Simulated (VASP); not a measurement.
A run of VASP 6.6.1 is set up as follows.

The input INCAR:

```
ALGO     = Normal         # electronic algorithm
EDIFF    = 1E-6           # SCF threshold, eV
ENCUT    = 600            # plane-wave cutoff, eV
GGA      = PE             # functional
GGA_COMPAT= False        
ISIF     = 2              # what is computed and relaxed
ISMEAR   = -1             # smearing method
ISPIN    = 2              # spin polarisation
LASPH    = True           # aspherical terms in the spheres
LCHARG   = False          # write CHGCAR
LMAXMIX  = 4              # l up to which the mixer works
LORBIT   = 11             # projections on sites
LREAL    = False          # projectors in reciprocal space
LWAVE    = False          # write WAVECAR
MAGMOM   = 2.4            # initial moments
NBANDS   = 14             # bands
NELM     = 200            # most SCF steps
PREC     = Accurate       # precision mode
SIGMA    = 0.05           # smearing width, eV
```

KPOINTS

```
k-points
0
Gamma
  11 11 11
```

File POSCAR:

```
Fe
1.0
   -1.4430000000      1.4430000000      1.4430000000
    1.4430000000     -1.4430000000      1.4430000000
    1.4430000000      1.4430000000     -1.4430000000
Fe
1
Direct
    0.0000000000      0.0000000000      0.0000000000
```

Potentials or basis: VASP PAW PBE potentials, release 64 (Fe).

Run with:

```sh
$ cat potpaw_PBE.64/Fe/POTCAR > POTCAR
$ mpirun -np 1 vasp_std > vasp.out
```

Predict the site moments.

Fe +2.29 μB.

Predict the pressure.

-9.7 GPa.

Caveat: the cell stands under tension.

Cost: the PBE single point behind this needed 19 s on one MPI rank of Intel Xeon 8481C. The host was shared with other jobs, which can slow a run.
